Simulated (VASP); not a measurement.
A run of VASP 6.6.1 is set up as follows.

File INCAR:

```
PREC     = Accurate       # precision mode
ENCUT    = 600            # plane-wave cutoff, eV
EDIFF    = 1E-8           # SCF threshold, eV
ISMEAR   = -1             # smearing method
SIGMA    = 0.1            # smearing width, eV
LREAL    = F              # projectors in reciprocal space
LASPH    = T              # aspherical terms in the spheres
NELM     = 100            # most SCF steps
ALGO     = Normal         # electronic algorithm
ISIF     = 3              # what is computed and relaxed
LWAVE    = F              # write WAVECAR
LCHARG   = F              # write CHGCAR
GGA      = PE             # functional
NBANDS   = 13             # bands
IBRION   = 6              # ionic algorithm
NFREE    = 2            
POTIM    = 0.015          # step
NSW      = 1              # ionic steps
```

Contents of KPOINTS:

```
Automatic mesh
0
Gamma
  20 20 20
```

Contents of POSCAR:

```
Mo
1.0
   -1.5124887315      1.5124887315      1.5124887315
    1.5124887315     -1.5124887315      1.5124887315
    1.5124887315      1.5124887315     -1.5124887315
Mo
1
Direct
    0.0000000000      0.0000000000      0.0000000000
```

Potentials or basis: VASP PAW PBE potentials, release 64 (Mo_sv).

Run with:

```console
$ cat potpaw_PBE.64/Mo_sv/POTCAR > POTCAR
$ mpirun -np 1 vasp_std > vasp.out
```

Problem. Predict the elastic constants C11, C12, C44.

Solution. 699, 304, 155 GPa.

Problem. Estimate the Voigt bulk modulus.

Solution. 435 GPa.

Elastic tensor in Voigt notation (GPa, in the Cartesian axes of the cell as first typed):
```
699 304 304   0   0   0
304 699 304   0   0   0
304 304 699   0   0   0
  0   0   0 155   0   0
  0   0   0   0 155   0
  0   0   0   0   0 155
```

On the elastic constants: the cell is under a pressure of 45.8 GPa, the mean of the first three numbers on the first "in kB" line of OUTCAR. By the convention of its IBRION = 6 tables, VASP leaves the pressure out of the nine constants of the upper-left block (C11, C12, …, C33). The slopes of stress against strain, which give the moduli and decide stability, include it. So 45.8 GPa was added to those nine, and the others, such as C44, are unchanged. That makes C11 699 GPa in place of 654, and the Voigt bulk modulus 435 GPa in place of 390.

Caveat: the cell is under stress, which shifts elastic constants.

The PBE elastic-constant run behind this took 13 min of wall time on one MPI rank of Intel Xeon 6975P-C (Granite Rapids). The host was shared with other jobs, which can slow a run.
